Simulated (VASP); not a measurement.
# Ga3P (P6/mmm) in VASP: a series of runs

Ga3P is run at these levels: PBE; tasks: single point.

All numbers are computed with VASP 6.6.1; they aren't measurements. Logs are shortened: lines on timing, memory, paths and dates and some standing lists are left out, and cuts for length are marked.

### 1 The cell of the first run

Symmetry: P6/mmm, No. 191, hexagonal system. Conventional cell: a = 5.420 Å, b = 5.420 Å, c = 2.921 Å, α = 90.00°, β = 90.00°, γ = 120.00°. Within 3.6 Å of Ga (site symmetry mmm) lie 6 Ga at 2.71 to 2.92 Å and 4 P at 3.08 Å. Within 3.8 Å of P (site symmetry 6/mmm) lie 2 P at 2.92 Å and 12 Ga at 3.08 Å.

The cell was generated, and may not be a known phase.

### 2 Single point, PBE

The input, INCAR:

```
PREC = Accurate
ENCUT = 500
EDIFF = 1E-6
ISMEAR = 0
SIGMA = 0.2
LREAL = F
LASPH = T
NELM = 120
ALGO = Normal
ISIF = 2
LWAVE = F
LCHARG = T
GGA = PE
LELF = T
LVHAR = T
NBANDS = 30
GGA_COMPAT = F
```

The input, KPOINTS:

```
Automatic mesh
0
Gamma
  5 5 3
```

The input, POSCAR:

```
Ga3P
1.0
    5.4201665298      0.0000000037      0.0000000000
   -2.7100832681      4.6940019057      0.0000000000
    0.0000000000      0.0000000000      2.9213123410
Ga P
3 1
Direct
    0.5000000000      0.0000000000      0.5000000000
    0.0000000000      0.5000000000      0.5000000000
    0.5000000000      0.5000000000      0.5000000000
    0.0000000000      0.0000000000      0.0000000000
```

Potentials or basis: VASP PAW PBE potentials, release 64 (Ga_d, P).

Run with:

```console
$ cat potpaw_PBE.64/Ga_d/POTCAR potpaw_PBE.64/P/POTCAR > POTCAR
$ mpirun -np 1 vasp_std > vasp.out
```

OUTCAR:

```text
PREC = Accurate
   ENCUT = 500
   EDIFF = 1E-6
   ISMEAR = 0
   LREAL = F
   LASPH = T
   NELM = 120
   ISIF = 2
   GGA = PE

 ion  position               nearest neighbor table
   1  0.500  0.000  0.500-   3 2.71   3 2.71   2 2.71   2 2.71
   2  0.000  0.500  0.500-   3 2.71   3 2.71   1 2.71   1 2.71
   3  0.500  0.500  0.500-   1 2.71   1 2.71   2 2.71   2 2.71
   4  0.000  0.000  0.000-

  LATTYP: Found a hexagonal cell.
 ALAT       =     5.4201665298
 C/A-ratio  =     0.5389709569

  Lattice vectors:

 A1 = (   5.4201665298,   0.0000000037,   0.0000000000)
 A2 = (  -2.7100832681,   4.6940019057,   0.0000000000)
 A3 = (   0.0000000000,   0.0000000000,   2.9213123410)

Analysis of symmetry for initial positions (statically):
=====================================================================
 Subroutine PRICEL returns:
 Original cell was already a primitive cell.

 Routine SETGRP: Setting up the symmetry group for a
 hexagonal supercell.

 Subroutine GETGRP returns: Found 24 space group operations
 (whereof 24 operations were pure point group operations)
 out of a pool of 24 trial point group operations.

The static configuration has the point symmetry D_6h.

Analysis of symmetry for dynamics (positions and initial velocities):
=====================================================================
 Subroutine PRICEL returns:
 Original cell was already a primitive cell.

 Routine SETGRP: Setting up the symmetry group for a
 hexagonal supercell.

 Subroutine GETGRP returns: Found 24 space group operations
 (whereof 24 operations were pure point group operations)
 out of a pool of 24 trial point group operations.

The dynamic configuration has the point symmetry D_6h.

 Subroutine INISYM returns: Found 24 space group operations
 (whereof 24 operations are pure point group operations),
 and found     1 'primitive' translations

----------------------------------------------------------------------------------------

                                     Primitive cell

  volume of cell :      74.3248

  direct lattice vectors                    reciprocal lattice vectors
     5.420166530  0.000000004  0.000000000     0.184496176  0.106518917  0.000000000
    -2.710083268  4.694001906  0.000000000    -0.000000000  0.213037834  0.000000000
     0.000000000  0.000000000  2.921312341     0.000000000  0.000000000  0.342311908

  length of vectors
     5.420166530  5.420166530  2.921312341     0.213037834  0.213037834  0.342311908

  position of ions in fractional coordinates (direct lattice)
     0.500000000  1.000000000  0.500000000
     1.000000000  0.500000000  0.500000000
     0.500000000  0.500000000  0.500000000
     0.000000000  0.000000000  0.000000000

  ion indices of the primitive-cell ions
   primitive index   ion index
                 1           1
                 2           2
                 3           3
                 4           4

----------------------------------------------------------------------------------------

 KPOINTS: Automatic mesh

Automatic generation of k-mesh.
 Grid dimensions read from file:
 generate k-points for:    5    5    3

 Generating k-lattice:

  Cartesian coordinates                     Fractional coordinates (reciprocal lattice)
     0.036899235  0.021303783  0.000000000     0.200000000 -0.000000000  0.000000000
    -0.000000000  0.042607567  0.000000000    -0.000000000  0.200000000  0.000000000
     0.000000000  0.000000000  0.114103969     0.000000000  0.000000000  0.333333333

  Length of vectors
     0.042607567  0.042607567  0.114103969

  Shift w.r.t. Gamma in fractional coordinates (k-lattice)
     0.000000000  0.000000000  0.000000000

 Subroutine IBZKPT returns following result:
 ===========================================

 Found     10 irreducible k-points:

 Following reciprocal coordinates:
            Coordinates               Weight
  0.000000  0.000000  0.000000      1.000000
  0.200000  0.000000  0.000000      6.000000
  0.400000  0.000000  0.000000      6.000000
  0.200000  0.200000  0.000000      6.000000
  0.400000  0.200000  0.000000      6.000000
  0.000000  0.000000  0.333333      2.000000
  0.200000  0.000000  0.333333     12.000000
  0.400000  0.000000  0.333333     12.000000
  0.200000  0.200000  0.333333     12.000000
  0.400000  0.200000  0.333333     12.000000
   k-points           NKPTS =     10   k-points in BZ     NKDIM =     10   number of bands    NBANDS=     30
   number of dos      NEDOS =    301   number of ions     NIONS =      4
   total plane-waves  NPLWV =  38400
   dimension x,y,z NGX =    40 NGY =   40 NGZ =   24
   dimension x,y,z NGXF=    80 NGYF=   80 NGZF=   48
   ions per type =               3   1
   NGX,Y,Z   is equivalent  to a cutoff of  12.27, 12.27, 13.66 a.u.
   NGXF,Y,Z  is equivalent  to a cutoff of  24.54, 24.54, 27.32 a.u.
 SYSTEM =  unknown system
   PREC   = accura    normal or accurate (medium, high low for compatibility)
   ISTART =      0    job   : 0-new  1-cont  2-samecut
   ICHARG =      2    charge: 1-file 2-atom 10-const
   ISPIN  =      1    spin polarized calculation?
   LNONCOLLINEAR =      F non collinear calculations
   LSORBIT =      F    spin-orbit coupling
   LASPH  =      T    aspherical Exc in radial PAW
   ENCUT  =  500.0 eV  36.75 Ry    6.06 a.u.   9.88  9.88  5.33*2*pi/ulx,y,z
   NELM   =    120;   NELMIN=  2; NELMDL= -5     # of ELM steps
   EDIFF  = 0.1E-05   stopping-criterion for ELM
   LREAL  =      F    real-space projection
   EDIFFG = 0.1E-04   stopping-criterion for IOM
   NSW    =      0    number of steps for IOM
   IBRION =     -1    ionic relax: 0-MD 1-quasi-New 2-CG
   NFREE  =      0    steps in history (QN), initial steepest desc. (CG)
   ISIF   =      2    stress and relaxation
   ISYM   =      2    0-nonsym 1-usesym 2-fastsym
   POTIM  = 0.5000    time-step for ionic-motion
   TEBEG  =    0.0;   TEEND  =   0.0 temperature during run
   PSTRESS=    0.0 pullay stress
   NELECT =      44.0000    total number of electrons
   NUPDOWN=      -1.0000    fix difference up-down
   EMIN   =  10.00;   EMAX   =-10.00  energy-range for DOS
   EFERMI =   0.00;   METHOD = LEGACY
   ISMEAR =     0;   SIGMA  =   0.20  broadening in eV -4-tet -1-fermi 0-gaus
   EFERMI_NEDOS =   21; number of points for ismear=-14 and -15
   IALGO  =     38    algorithm
   IMIX   =      4    mixing-type and parameters
     AMIX     =   0.40;   BMIX     =  1.00
     AMIX_MAG =   1.60;   BMIX_MAG =  1.00
  volume/ion in A,a.u.               =      18.58       125.39
  Fermi-wavevector in a.u.,A,eV,Ry     =   1.374615  2.597646 25.709114  1.889567
  Thomas-Fermi vector in A             =   2.500026
   LORBIT       =      0    0 simple, 1 ext, 2 COOP (PROOUT), +10 PAW based schemes
   GGA     = PE    functional components
   LHFCALC =     F    Hartree Fock is set to
   AEXX    =    0.0000 exact exchange contribution
   IVDW    =     0    specifies the selected vdW correction
   LEPSILON=     F    determine dielectric tensor
   LRPA    =     F    only Hartree local field effects (RPA)
 non-spin polarized calculation
 Gauss-broadening in eV      SIGMA  =   0.20
  energy-cutoff  :      500.00
  volume of cell :       74.32
 maximum number of plane-waves:      1899
 NGX is ok and might be reduce to    40

 number of electron      43.9999986 magnetization

 Free energy of the ion-electron system (eV)
  ---------------------------------------------------
  ext. energy  EPLUGINS =         0.00000000
  ---------------------------------------------------
  free energy    TOTEN  =       -13.23098157 eV

  energy without entropy =      -13.17870717  energy(sigma->0) =      -13.20484437

 E-fermi :   6.0535     XC(G=0): -10.8844

 val. band max:        6.0286898061   @ k =   0.2000   0.0000   0.3333
 cond. band min:       6.0702168739   @ k =   0.4000   0.0000   0.3333
 fundamental gap:      0.0415270678
 Fermi energy:         6.0535238355

 k-point     1 :       0.0000    0.0000    0.0000
  band No.  band energies     occupation
      1      -9.3728      2.00000
      2      -9.2713      2.00000
      3      -9.2713      2.00000
      4      -9.2154      2.00000
      5      -9.0652      2.00000
      6      -9.0617      2.00000
[... 22 lines left out ...]
     29      16.2570      0.00000
     30      16.4135      0.00000

 k-point     2 :       0.2000    0.0000    0.0000
  band No.  band energies     occupation
      1      -9.3387      2.00000
      2      -9.2602      2.00000
      3      -9.2321      2.00000
      4      -9.1979      2.00000
      5      -9.0757      2.00000
      6      -9.0610      2.00000
[... 22 lines left out ...]
     29      15.2654      0.00000
     30      16.1831      0.00000

 k-point     3 :       0.4000    0.0000    0.0000
  band No.  band energies     occupation
      1      -9.2959      2.00000
      2      -9.1978      2.00000
      3      -9.1525      2.00000
      4      -9.1455      2.00000
      5      -9.1169      2.00000
      6      -9.0556      2.00000
[... 22 lines left out ...]
     29      13.8374      0.00000
     30      15.3282      0.00000

 k-point     4 :       0.2000    0.2000    0.0000
  band No.  band energies     occupation
      1      -9.2849      2.00000
      2      -9.2430      2.00000
      3      -9.1702      2.00000
      4      -9.1586      2.00000
      5      -9.1064      2.00000
      6      -9.0529      2.00000
[... 154 lines left out ...]
     29      12.4414      0.00000
     30      12.6492      0.00000

 k-point     9 :       0.2000    0.2000    0.3333
  band No.  band energies     occupation
      1      -9.2256      2.00000
      2      -9.2115      2.00000
      3      -9.1409      2.00000
      4      -9.1240      2.00000
      5      -9.1111      2.00000
      6      -9.0675      2.00000
[... 22 lines left out ...]
     29      12.5196      0.00000
     30      13.7914      0.00000

 k-point    10 :       0.4000    0.2000    0.3333
  band No.  band energies     occupation
      1      -9.2072      2.00000
      2      -9.1297      2.00000
      3      -9.1248      2.00000
      4      -9.0871      2.00000
      5      -9.0670      2.00000
      6      -9.0578      2.00000
[... 22 lines left out ...]
     29      11.8059      0.00000
     30      12.4842      0.00000

------------------------ aborting loop because EDIFF is reached ----------------------------------------

  FORCE on cell =-STRESS in cart. coord.  units (eV):
  Direction    XX          YY          ZZ          XY          YZ          ZX
  --------------------------------------------------------------------------------------
  -------------------------------------------------------------------------------------
  Total       -0.0001069     -0.0001069      0.0788825     -0.0000000     -0.0000000      0.0000000
  in kB       -0.0023039     -0.0023039      1.7004238     -0.0000000     -0.0000000      0.0000000
  external PRESSURE =       0.5652720 kB  Pullay stress =       0.0000000 kB

 VOLUME and BASIS-vectors are now :
 -----------------------------------------------------------------------------
  energy-cutoff  :      500.00
  volume of cell :       74.32
      direct lattice vectors                 reciprocal lattice vectors
     5.420166530  0.000000004  0.000000000     0.184496176  0.106518917  0.000000000
    -2.710083268  4.694001906  0.000000000    -0.000000000  0.213037834  0.000000000
     0.000000000  0.000000000  2.921312341     0.000000000  0.000000000  0.342311908

 POSITION                                       TOTAL-FORCE (eV/Angst)
 -----------------------------------------------------------------------------------
      2.71008      0.00000      1.46066        -0.000000      0.000000      0.000000
     -1.35504      2.34700      1.46066         0.000000      0.000000      0.000000
      1.35504      2.34700      1.46066         0.000000      0.000000      0.000000
      0.00000      0.00000      0.00000        -0.000000      0.000000      0.000000
 -----------------------------------------------------------------------------------
    total drift:                               -0.000000      0.000000     -0.000000

  FREE ENERGIE OF THE ION-ELECTRON SYSTEM (eV)
  ---------------------------------------------------
  free  energy   TOTEN  =       -13.2309815697 eV

  energy  without entropy=      -13.1787071712  energy(sigma->0) =      -13.20484437
```

Run time: 27 s. Hardware: 1 thread of Intel Xeon 8481C, shared host; peak memory 0.18 GiB.

What came out:

| Item | Value |
| --- | --- |
| Free energy | -13.2310 eV |
| Pressure | 0.1 GPa |
| Band gap on the k mesh | zero (bands 22 and 23 overlap by 3.77 eV) |

Levels at points of the mesh, in eV from the Fermi level:
| k point | band 19 | band 20 | band 21 | band 22 | band 23 | band 24 | band 25 | band 26 |
| --- | --- | --- | --- | --- | --- | --- | --- | --- |
| (0.00, 0.00, 0.00) | -4.90 | -4.55 | -4.55 | -4.15 | 2.61 | 4.77 | 4.77 | 7.30 |

Caveat: the k points lie up to 0.72 Å⁻¹ apart, too coarse for converged energies and pressures of a metal.

### 3 Single point, PBE

This run uses another cell than the first one, of 24.49 Å³/atom.

The input, INCAR:

```
SYSTEM = Ga3P
ALGO = Normal
EDIFF = 1E-6
ENCUT = 500
GGA = PE
GGA_COMPAT = .FALSE.
ISIF = 2
ISMEAR = 0
LASPH = .TRUE.
LCHARG = .FALSE.
LREAL = .FALSE.
LWAVE = .FALSE.
NBANDS = 30
NELM = 120
PREC = Accurate
SIGMA = 0.2
```

The input, KPOINTS:

```
k-points
0
G
  5 5 4
  0 0 0
```

The input, POSCAR:

```
Ga3P
1.0
    4.9103329923      0.0000000000      0.0000000000
   -2.4551664962      4.2524731124      0.0000000000
    0.0000000000      0.0000000000      4.6922861230
Ga P
3 1
Direct
    0.3333333333      0.6666666667      0.0000000000
    0.6666666667      0.3333333333      0.0000000000
    0.0000000000      0.0000000000      0.0000000000
    0.0000000000      0.0000000000      0.5000000000
```

Potentials or basis: VASP PAW PBE potentials, release 64 (Ga_d, P).

Run with:

```console
$ cat potpaw_PBE.64/Ga_d/POTCAR potpaw_PBE.64/P/POTCAR > POTCAR
$ mpirun -np 1 vasp_std > vasp.out
```

OUTCAR:

```text
SYSTEM = Ga3P
   EDIFF = 1E-6
   ENCUT = 500
   GGA = PE
   ISIF = 2
   ISMEAR = 0
   LASPH = .TRUE.
   LREAL = .FALSE.
   NELM = 120
   PREC = Accurate

 ion  position               nearest neighbor table
   1  0.333  0.667  0.000-   2 2.83   2 2.83   3 2.83   3 2.83   3 2.83   2 2.83
   2  0.667  0.333  0.000-   1 2.83   1 2.83   3 2.83   3 2.83   3 2.83   1 2.83
   3  0.000  0.000  0.000-   4 2.35   4 2.35   1 2.83   2 2.83   2 2.83   1 2.83   2 2.83   1 2.83

   4  0.000  0.000  0.500-   3 2.35   3 2.35

  LATTYP: Found a hexagonal cell.
 ALAT       =     4.9103329923
 C/A-ratio  =     0.9555942805

  Lattice vectors:

 A1 = (   4.9103329923,   0.0000000000,   0.0000000000)
 A2 = (  -2.4551664962,   4.2524731124,   0.0000000000)
 A3 = (   0.0000000000,   0.0000000000,   4.6922861230)

Analysis of symmetry for initial positions (statically):
=====================================================================
[... 162 lines left out ...]
  ---------------------------------------------------
  free energy    TOTEN  =       -12.26698723 eV

  energy without entropy =      -12.22940959  energy(sigma->0) =      -12.24819841

 E-fermi :   3.2198     XC(G=0):  -9.3004

 val. band max:        3.1302240685   @ k =   0.0000   0.0000   0.5000
 cond. band min:       3.2200408547   @ k =   0.4000   0.0000   0.2500
 fundamental gap:      0.0898167861
 Fermi energy:         3.2197548410

 k-point     1 :       0.0000    0.0000    0.0000
  band No.  band energies     occupation
      1     -11.9082      2.00000
      2     -11.7366      2.00000
      3     -11.7366      2.00000
      4     -11.7092      2.00000
      5     -11.6926      2.00000
      6     -11.6926      2.00000
[... 484 lines left out ...]
     29      10.6810      0.00000
     30      11.1329      0.00000

------------------------ aborting loop because EDIFF is reached ----------------------------------------

  FORCE on cell =-STRESS in cart. coord.  units (eV):
  Direction    XX          YY          ZZ          XY          YZ          ZX
  --------------------------------------------------------------------------------------
  -------------------------------------------------------------------------------------
  Total        0.1835604      0.1835604      0.0067207     -0.0000000     -0.0000000      0.0000000
  in kB        3.0015983      3.0015983      0.1098973     -0.0000000     -0.0000000      0.0000000
  external PRESSURE =       2.0376980 kB  Pullay stress =       0.0000000 kB

 VOLUME and BASIS-vectors are now :
 -----------------------------------------------------------------------------
  energy-cutoff  :      500.00
  volume of cell :       97.98
      direct lattice vectors                 reciprocal lattice vectors
     4.910332992  0.000000000  0.000000000     0.203652176  0.117578639  0.000000000
    -2.455166496  4.252473112  0.000000000     0.000000000  0.235157278  0.000000000
     0.000000000  0.000000000  4.692286123     0.000000000  0.000000000  0.213115734

 POSITION                                       TOTAL-FORCE (eV/Angst)
 -----------------------------------------------------------------------------------
     -0.00000      2.83498      0.00000         0.000000     -0.000000     -0.000000
      2.45517      1.41749      0.00000        -0.000000      0.000000      0.000000
      0.00000      0.00000      0.00000         0.000000      0.000000     -0.000000
      0.00000      0.00000      2.34614         0.000000      0.000000     -0.000000
 -----------------------------------------------------------------------------------
    total drift:                               -0.000000      0.000000      0.000000

  FREE ENERGIE OF THE ION-ELECTRON SYSTEM (eV)
  ---------------------------------------------------
  free  energy   TOTEN  =       -12.2669872330 eV

  energy  without entropy=      -12.2294095902  energy(sigma->0) =      -12.24819841
```

stdout:

```text
POSCAR found type information on POSCAR GaP
 POSCAR found :  2 types and       4 ions
 scaLAPACK will be used
 LDA part: xc-table for (Slater+PW92), standard interpolation
 POSCAR, INCAR and KPOINTS ok, starting setup
 FFT: planning ... GRIDC
 FFT: planning ... GRID_SOFT
 FFT: planning ... GRID
 WAVECAR not read
 entering main loop
```

It used 40 s of CPU time on 1 thread of Intel Xeon 8481C, with other jobs on the host.

What came out:

| Quantity | Value |
| --- | --- |
| Free energy | -12.2670 eV |
| Pressure | 0.2 GPa |
| Band gap on the k mesh | zero (bands 22 and 23 overlap by 0.40 eV) |

Caveat: semilocal functionals underestimate gaps, and a narrow one can read as zero.

The gap in the log of VASP goes by the Fermi energy; the results here count the filled bands.